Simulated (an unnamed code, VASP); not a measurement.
SiGe: VASP beside the unnamed code

```
Si Ge
1.0
     4.11152    0.00000    0.00000
    -2.05576    3.56068    0.00000
     0.00000    0.00000    5.66404
Si Ge
2 2
Direct
  0.66667 0.33333 0.87450
  0.33333 0.66667 0.37450
  0.66667 0.33333 0.50050
  0.33333 0.66667 0.00050
```

Alike in both runs: task single point; functional LDA; k mesh 12 × 12 × 6; occupations gaussian, width 0.03 eV; no spin polarisation.

|  | VASP | unnamed code |
| --- | --- | --- |
| version | VASP 6.6.1 | unnamed code |
| potentials or method | VASP PAW LDA potentials, release 64 (Si, Ge_d), cutoff 520 eV | scalar-relativistic, plane waves, PAW |
| valence electrons in the cell | 36 | 36 |

|  | VASP | unnamed code | unnamed code less VASP |
| --- | --- | --- | --- |
| gap on the k mesh at the Fermi level (eV) | none | none | - |
| pressure (GPa) | 5.6 | 5.5 | -0.10 |
| traceless stress, the component that is largest in VASP (GPa) | 32.04 | 31.98 | -0.066 |
| rms of the force components (eV/Å) | 1.920 | 1.919 | -0.0013 |

LDA's correlation is that of Perdew and Zunger in VASP and of Perdew and Wang (1992) in the unnamed code. Atom by atom the forces differ by 0.001 eV/Å (rms over components). A gap of «none» marks a metal or a gap that the smearing closes.

Time and hardware:

|  | VASP | unnamed code |
| --- | --- | --- |
| wall time | not given | 22 s |
| run on | 1 core | 1 thread |
| processor | AMD EPYC 7R43 (Zen 3) | Arm Neoverse N1 |
| launch command | `mpirun -np 1 vasp_std > vasp.out` | `dft run input.yaml --threads 1 --pin off --max-ram 2048MiB --backend cpu --events-out ev --progress --plain --runs-dir out` |

Each run was timed once on a host shared with other jobs, which can slow it. A time includes anything else that the run computed. The unnamed code was a development build.
